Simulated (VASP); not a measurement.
A run of VASP 6.6.1 is set up as follows.

File INCAR:

```
SYSTEM = Ga4BAs3
PREC = Accurate
ENCUT = 500
EDIFF = 1E-7
ISMEAR = 0
SIGMA = 0.1
LREAL = .False.
LASPH = .True.
NELM = 120
ALGO = Normal
ISIF = 4
LWAVE = .False.
LCHARG = .False.
GGA = PE
IBRION = 2
NSW = 50
EDIFFG = -0.01
GGA_COMPAT = .False.
NELMIN = 4
```

File KPOINTS:

```
regular mesh
0
Gamma
  6 6 6
  0 0 0
```

Contents of POSCAR:

```
Ga4BAs3
1.0
    3.7080315962      2.1408330402      3.3109302545
   -3.7080315962      2.1408330402      3.3109302545
    0.0000000000     -4.2816660804      3.3109302545
Ga B As
4 1 3
Direct
    0.2544464104      0.7813873439      0.2544464104
    0.9498110096      0.9498110096      0.9498110096
    0.7813873439      0.2544464104      0.2544464104
    0.2544464104      0.2544464104      0.7813873439
    0.7398073889      0.7398073889      0.7398073889
    0.5201788199      0.5201788199      0.9797437969
    0.5201788199      0.9797437969      0.5201788199
    0.9797437969      0.5201788199      0.5201788199
```

Potentials or basis: VASP PAW PBE potentials, release 64 (Ga_d, B, As).

Launch:

```bash
$ cat potpaw_PBE.64/Ga_d/POTCAR potpaw_PBE.64/B/POTCAR potpaw_PBE.64/As/POTCAR > POTCAR
$ mpirun -np 1 vasp_std > vasp.out
```

Problem. Estimate the band gap on the k mesh.

Solution. Zero (bands 35 and 36 overlap by 1.51 eV).

Step by step:
| step | energy change (eV) | largest force (eV/Å) | pressure (GPa) | volume (Å³) |
| --- | --- | --- | --- | --- |
| 1 | 0.0000 | 0.0806 | 4.58 | 157.70 |
| 2 | -0.0017 | 0.0512 | 4.52 | 157.70 |
| 3 | -0.0022 | 0.0670 | 4.45 | 157.70 |
| 4 | -0.0028 | 0.0568 | 4.43 | 157.70 |
| 5 | -0.0031 | 0.0778 | 4.40 | 157.70 |
| 6 | -0.0036 | 0.0517 | 4.38 | 157.70 |
| 7 | -0.0040 | 0.0433 | 4.35 | 157.70 |
| 8 | -0.0044 | 0.0337 | 4.33 | 157.70 |
| 9 | -0.0050 | 0.0138 | 4.31 | 157.70 |
| 10 | -0.0047 | 0.0556 | 4.24 | 157.70 |
| 11 | -0.0051 | 0.0192 | 4.29 | 157.70 |
| 12 | -0.0051 | 0.0209 | 4.28 | 157.70 |
| 13 | -0.0051 | 0.0071 | 4.27 | 157.70 |

Time and hardware: the PBE cell relaxation behind this (8 atoms in its input) needed 27 min of wall time on one MPI rank of virtual AMD Turin. The host was shared with other jobs.
